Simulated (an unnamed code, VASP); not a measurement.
**One calculation of BeZn3Se4, two programs**

```xyz
8
Lattice="5.5997 0.0000 0.0000 0.0000 5.5997 0.0000 0.0000 0.0000 5.5997" Properties=species:S:1:pos:R:3 pbc="T T T"
Be    0.0000    0.0000    0.0000
Zn    0.0000    2.7999    2.7999
Zn    2.7999    2.7999    0.0000
Zn    2.7999    0.0000    2.7999
Se    1.3200    4.2798    4.2798
Se    4.2798    4.2798    1.3200
Se    4.2798    1.3200    4.2798
Se    1.3200    1.3200    1.3200
```

Change from the starting cell: species swapped into the Cu3AsS4 type (P-43m, No. 215).

Alike in both runs: functional PBE; k mesh 2 × 2 × 2; occupations gaussian, width 0.15 eV; no spin polarisation.

The unnamed code relaxed the structure, and its values are those at the end. VASP's run is a single point on that final structure, the one shown.

|  | VASP | unnamed code |
| --- | --- | --- |
| version | VASP 6.6.1 | unnamed code |
| potentials or method | VASP PAW PBE potentials, release 64 (Be, Zn, Se) | scalar-relativistic, plane waves, PAW |
| plane-wave cutoff (eV) | 600 | 420 |
| valence electrons in the cell | 62 | 102 |

|  | VASP | unnamed code | unnamed code less VASP |
| --- | --- | --- | --- |
| gap on the k mesh at the Fermi level (eV) | 1.73 | 1.73 | -0.002 |
| least direct gap on the mesh (eV) | 1.73 | 1.73 | -0.002 |
| pressure (GPa) | 0.2 | 0.1 | -0.20 |
| rms of the force components (eV/Å) | 0.010 | 0.006 | -0.0040 |

VASP's potentials hold 62 valence electrons a cell and the unnamed code's 102, so a difference there can come from the potentials and not from the codes.

The k mesh is coarse, so the values compare programs but aren't converged.

How long it took:

- unnamed code: 16 s of wall time on 1 thread of an Intel Xeon at 2.7 GHz, started by `dft run input.yaml --threads 1 --pin off --max-ram 2560MiB --backend cpu --events-out ev --progress --plain --runs-dir out`.

Each time is that of a single run on a shared host, so it is rough. The unnamed code's time covers its whole relaxation, of 5 steps. The unnamed code was a development build.
